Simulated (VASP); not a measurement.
A run of VASP 6.6.1:

Contents of INCAR:

```
SYSTEM = ReS
  ALGO = Normal
  EDIFF = 1E-6
  ENCUT = 600
  GGA = PE
  GGA_COMPAT = .FALSE.
  ISIF = 2
  ISMEAR = 0
  LASPH = .TRUE.
  LCHARG = .FALSE.
  LREAL = .FALSE.
  LWAVE = .FALSE.
  NBANDS = 14
  NELM = 120
  PREC = Accurate
  SIGMA = 0.1
```

The input KPOINTS:

```
k-points
0
G
  14 14 14
  0 0 0
```

POSCAR

```
ReS
1.0
    0.0000000000      2.3409994641      2.3409994641
    2.3409994641      0.0000000000      2.3409994641
    2.3409994641      2.3409994641      0.0000000000
Re S
1 1
Direct
    0.0000000000      0.0000000000      0.0000000000
    0.5000000000      0.5000000000      0.5000000000
```

Potentials or basis: VASP PAW PBE potentials, release 64 (Re, S).

Command:

```sh
$ cat potpaw_PBE.64/Re/POTCAR potpaw_PBE.64/S/POTCAR > POTCAR
$ mpirun -np 1 vasp_std > vasp.out
```

Hardware: 1 thread of Intel(R) Xeon(R) Processor (Emerald Rapids), on a shared host.

Q: How long does it take, and how much memory?

A: Wall time 71 s on 1 thread of Intel(R) Xeon(R) Processor (Emerald Rapids) (shared host), peak memory 0.19 GiB. Counts: scf iterations 12, k points 104.
